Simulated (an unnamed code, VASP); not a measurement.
NaCl in VASP and in the unnamed code

```xyz
2
Lattice="0.0000 2.7466 2.8298 2.7466 0.0000 2.8298 2.7466 2.7466 0.0000" Properties=species:S:1:pos:R:3 pbc="T T T"
Na    0.0000    0.0000    0.0000
Cl    2.7466    2.7466    2.8298
```

Change from the starting cell: epitaxial_xy strain -2.0%.

Alike in both runs: task single point; functional HSE06; k mesh 6 × 6 × 6; no spin polarisation.

|  | VASP | unnamed code |
| --- | --- | --- |
| version | VASP 6.6.1 | unnamed code |
| potentials or method | VASP PAW PBE potentials, release 64 (Na_pv, Cl) | plane waves, PAW |
| plane-wave cutoff (eV) | 520 | 420 |
| occupations | gaussian, width 0.01 eV | fixed |
| valence electrons in the cell | 14 | 16 |

VASP gave:

* gap on the k mesh at the Fermi level (eV): 6.67
* pressure (GPa): 1.7
* traceless stress, the component that is largest in VASP (GPa): -1.02

Question: Estimate the unnamed code's values.

Answer: gap on the k mesh at the Fermi level (eV): 6.68; pressure (GPa): 1.7; traceless stress, the component that is largest in VASP (GPa): -1.00.

VASP's potentials hold 14 valence electrons a cell and the unnamed code's 16, so a difference there can come from the potentials and not from the codes. The unnamed code's warnings: stress exchange threshold loose, stress scf threshold loose.

Cost of the runs:

- unnamed code: 39 s of wall time on 1 NVIDIA H100 GPU, with 2 threads of an AMD EPYC 7R13 (Zen 3).

Each time is that of a single run on a shared host, so it is rough. A time includes anything else that the run computed. The unnamed code was a development build.
